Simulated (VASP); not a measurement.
# SrTe (Pm-3m) in VASP: a series of runs, part 2 of 2

VASP 6.6.1. The steps go on from the part before.

## 3. Single point, r2SCAN

File POSCAR:

```
SrTe
1.0
    4.0789691265      0.0000000000      0.0000000000
    0.0000000000      4.0789691265      0.0000000000
    0.0000000000      0.0000000000      4.0789691265
Sr Te
1 1
Direct
    0.0000000000      0.0000000000      0.0000000000
    0.5000000000      0.5000000000      0.5000000000
```

File INCAR.step1:

```
PREC = Accurate
ENCUT = 550
ISMEAR = 0
SIGMA = 0.01
LREAL = F
LASPH = T
NELM = 120
NBANDS = 15
GGA = PE
ALGO = Normal
EDIFF = 1E-5
LWAVE = T
LCHARG = F
GGA_COMPAT = F
```

File INCAR.step2:

```
PREC = Accurate
ENCUT = 550
EDIFF = 1E-6
ISMEAR = 0
SIGMA = 0.01
LREAL = F
LASPH = T
NELM = 120
ALGO = Normal
ISIF = 2
LWAVE = F
LCHARG = F
METAGGA = R2SCAN
LMIXTAU = T
NBANDS = 15
ISTART = 1
GGA_COMPAT = F
```

File KPOINTS:

```
Automatic mesh
0
Gamma
  4 4 4
```

Potentials or basis: VASP PAW PBE potentials, release 64 (Sr_sv, Te).

Run with:

```bash
$ cat potpaw_PBE.64/Sr_sv/POTCAR potpaw_PBE.64/Te/POTCAR > POTCAR
$ cp INCAR.step1 INCAR
$ mpirun -np 1 vasp_std > vasp.out
$ cp INCAR.step2 INCAR
$ mpirun -np 1 vasp_std > vasp.out
```

OUTCAR:

```text
PREC = Accurate
   ENCUT = 550
   EDIFF = 1E-6
   ISMEAR = 0
   LREAL = F
   LASPH = T
   NELM = 120
   ISIF = 2
   METAGGA = R2SCAN
   ISTART = 1

 ion  position               nearest neighbor table
   1  0.000  0.000  0.000-   2 3.53   2 3.53   2 3.53   2 3.53   2 3.53   2 3.53   2 3.53   2 3.53

   2  0.500  0.500  0.500-   1 3.53   1 3.53   1 3.53   1 3.53   1 3.53   1 3.53   1 3.53   1 3.53

  LATTYP: Found a simple cubic cell.
 ALAT       =     4.0789691265

  Lattice vectors:

 A1 = (   4.0789691265,   0.0000000000,   0.0000000000)
 A2 = (   0.0000000000,   4.0789691265,   0.0000000000)
 A3 = (   0.0000000000,   0.0000000000,   4.0789691265)

Analysis of symmetry for initial positions (statically):
=====================================================================
 Subroutine PRICEL returns:
 Original cell was already a primitive cell.

 Routine SETGRP: Setting up the symmetry group for a
 simple cubic supercell.

 Subroutine GETGRP returns: Found 48 space group operations
 (whereof 48 operations were pure point group operations)
 out of a pool of 48 trial point group operations.

The static configuration has the point symmetry O_h .

Analysis of symmetry for dynamics (positions and initial velocities):
=====================================================================
 Subroutine PRICEL returns:
 Original cell was already a primitive cell.

 Routine SETGRP: Setting up the symmetry group for a
 simple cubic supercell.

 Subroutine GETGRP returns: Found 48 space group operations
 (whereof 48 operations were pure point group operations)
 out of a pool of 48 trial point group operations.

The dynamic configuration has the point symmetry O_h .

 Subroutine INISYM returns: Found 48 space group operations
 (whereof 48 operations are pure point group operations),
 and found     1 'primitive' translations

----------------------------------------------------------------------------------------

                                     Primitive cell

  volume of cell :      67.8658

  direct lattice vectors                    reciprocal lattice vectors
     4.078969126  0.000000000  0.000000000     0.245159983  0.000000000  0.000000000
     0.000000000  4.078969126  0.000000000     0.000000000  0.245159983  0.000000000
     0.000000000  0.000000000  4.078969126     0.000000000  0.000000000  0.245159983

  length of vectors
     4.078969126  4.078969126  4.078969126     0.245159983  0.245159983  0.245159983

  position of ions in fractional coordinates (direct lattice)
     0.000000000  0.000000000  0.000000000
     0.500000000  0.500000000  0.500000000

  ion indices of the primitive-cell ions
   primitive index   ion index
                 1           1
                 2           2

----------------------------------------------------------------------------------------

 KPOINTS: Automatic mesh

Automatic generation of k-mesh.
 Grid dimensions read from file:
 generate k-points for:    4    4    4

 Generating k-lattice:

[... 25 lines left out ...]
  0.500000  0.250000  0.250000     12.000000
  0.500000  0.500000  0.250000      6.000000
  0.500000  0.500000  0.500000      1.000000
   k-points           NKPTS =     10   k-points in BZ     NKDIM =     10   number of bands    NBANDS=     15
   number of dos      NEDOS =    301   number of ions     NIONS =      2
   total plane-waves  NPLWV =  32768
   dimension x,y,z NGX =    32 NGY =   32 NGZ =   32
   dimension x,y,z NGXF=    64 NGYF=   64 NGZF=   64
   ions per type =               1   1
   NGX,Y,Z   is equivalent  to a cutoff of  13.04, 13.04, 13.04 a.u.
   NGXF,Y,Z  is equivalent  to a cutoff of  26.08, 26.08, 26.08 a.u.
 SYSTEM =  unknown system
   PREC   = accura    normal or accurate (medium, high low for compatibility)
   ISTART =      1    job   : 0-new  1-cont  2-samecut
   ICHARG =      0    charge: 1-file 2-atom 10-const
   ISPIN  =      1    spin polarized calculation?
   LNONCOLLINEAR =      F non collinear calculations
   LSORBIT =      F    spin-orbit coupling
   LASPH  =      T    aspherical Exc in radial PAW
   ENCUT  =  550.0 eV  40.42 Ry    6.36 a.u.   7.80  7.80  7.80*2*pi/ulx,y,z
   NELM   =    120;   NELMIN=  2; NELMDL=  0     # of ELM steps
   EDIFF  = 0.1E-05   stopping-criterion for ELM
   LREAL  =      F    real-space projection
   EDIFFG = 0.1E-04   stopping-criterion for IOM
   NSW    =      0    number of steps for IOM
   IBRION =     -1    ionic relax: 0-MD 1-quasi-New 2-CG
   NFREE  =      0    steps in history (QN), initial steepest desc. (CG)
   ISIF   =      2    stress and relaxation
   ISYM   =      2    0-nonsym 1-usesym 2-fastsym
   POTIM  = 0.5000    time-step for ionic-motion
   TEBEG  =    0.0;   TEEND  =   0.0 temperature during run
   PSTRESS=    0.0 pullay stress
   NELECT =      16.0000    total number of electrons
   NUPDOWN=      -1.0000    fix difference up-down
   EMIN   =  10.00;   EMAX   =-10.00  energy-range for DOS
   EFERMI =   0.00;   METHOD = LEGACY
   ISMEAR =     0;   SIGMA  =   0.01  broadening in eV -4-tet -1-fermi 0-gaus
   EFERMI_NEDOS =   21; number of points for ismear=-14 and -15
   IALGO  =     38    algorithm
   IMIX   =      4    mixing-type and parameters
     AMIX     =   0.40;   BMIX     =  1.00
     AMIX_MAG =   1.60;   BMIX_MAG =  1.00
  volume/ion in A,a.u.               =      33.93       228.99
  Fermi-wavevector in a.u.,A,eV,Ry     =   1.011341  1.911158 13.916191  1.022811
  Thomas-Fermi vector in A             =   2.144385
   LORBIT       =      0    0 simple, 1 ext, 2 COOP (PROOUT), +10 PAW based schemes
   METAGGA = R2SCAN    functional components
   LHFCALC =     F    Hartree Fock is set to
   AEXX    =    0.0000 exact exchange contribution
   IVDW    =     0    specifies the selected vdW correction
   LEPSILON=     F    determine dielectric tensor
   LRPA    =     F    only Hartree local field effects (RPA)
 non-spin polarized calculation
 Gauss-broadening in eV      SIGMA  =   0.01
  energy-cutoff  :      550.00
  volume of cell :       67.87
 maximum number of plane-waves:      2008
 NGX is ok and might be reduce to    32
   NGX = 15   NGY = 15   NGZ = 15

 number of electron      16.0000000 magnetization

 Free energy of the ion-electron system (eV)
  ---------------------------------------------------
  ext. energy  EPLUGINS =         0.00000000
  ---------------------------------------------------
  free energy    TOTEN  =       -44.00274121 eV

  energy without entropy =      -44.00274121  energy(sigma->0) =      -44.00274121

 E-fermi :   4.4997     XC(G=0):  -9.3468

 val. band max:        4.4482523452   @ k =   0.5000   0.5000   0.0000
 cond. band min:       5.3194297502   @ k =   0.5000   0.5000   0.0000
 fundamental gap:      0.8711774051
 Fermi energy:         4.4997083120

 k-point     1 :       0.0000    0.0000    0.0000
  band No.  band energies     occupation
      1     -32.9384      2.00000
      2     -14.2457      2.00000
      3     -14.2457      2.00000
      4     -14.2457      2.00000
      5      -6.9649      2.00000
      6       3.7001      2.00000
      7       3.7001      2.00000
      8       3.7001      2.00000
      9       5.7091      0.00000
     10       5.7091      0.00000
     11       6.9489      0.00000
     12       9.5155      0.00000
     13       9.5155      0.00000
     14       9.5155      0.00000
[... 149 lines left out ...]
      2     -14.3618      2.00000
      3     -14.3618      2.00000
      4     -14.3618      2.00000
      5      -5.4937      2.00000
      6       1.0857      2.00000
      7       1.0857      2.00000
      8       1.0857      2.00000
      9       8.2252      0.00000
     10       8.2252      0.00000
     11       8.2252      0.00000
     12      11.0918      0.00000
     13      11.0918      0.00000
     14      11.4046      0.00000
     15      11.4046      0.00000

------------------------ aborting loop because EDIFF is reached ----------------------------------------

  FORCE on cell =-STRESS in cart. coord.  units (eV):
  Direction    XX          YY          ZZ          XY          YZ          ZX
  --------------------------------------------------------------------------------------
  -------------------------------------------------------------------------------------
  Total        0.1353562      0.1353562      0.1353562      0.0000000      0.0000000     -0.0000000
  in kB        3.1954891      3.1954891      3.1954891      0.0000000      0.0000000     -0.0000000
  external PRESSURE =       3.1954891 kB  Pullay stress =       0.0000000 kB

 VOLUME and BASIS-vectors are now :
 -----------------------------------------------------------------------------
  energy-cutoff  :      550.00
  volume of cell :       67.87
      direct lattice vectors                 reciprocal lattice vectors
     4.078969126  0.000000000  0.000000000     0.245159983  0.000000000  0.000000000
     0.000000000  4.078969126  0.000000000     0.000000000  0.245159983  0.000000000
     0.000000000  0.000000000  4.078969126     0.000000000  0.000000000  0.245159983

 POSITION                                       TOTAL-FORCE (eV/Angst)
 -----------------------------------------------------------------------------------
      0.00000      0.00000      0.00000         0.000000      0.000000      0.000000
      2.03948      2.03948      2.03948         0.000000      0.000000      0.000000
 -----------------------------------------------------------------------------------
    total drift:                                0.000000      0.000000     -0.000000

  FREE ENERGIE OF THE ION-ELECTRON SYSTEM (eV)
  ---------------------------------------------------
  free  energy   TOTEN  =       -44.0027412119 eV

  energy  without entropy=      -44.0027412119  energy(sigma->0) =      -44.00274121
```

Wall time 81 s (1 thread of Intel Xeon 8259CL, shared host); peak memory 0.19 GiB.

Results:

```
Free energy            : -44.0027 eV
Pressure               : 0.3 GPa
Band gap on the k mesh : 0.87 eV
```

Caveat: the structure was generated, so it needn't be the stable form of SrTe; the PAW data sets were made with another functional, which shifts forces and pressure a little; spin-orbit coupling is left out, which moves the levels of the heavy elements.
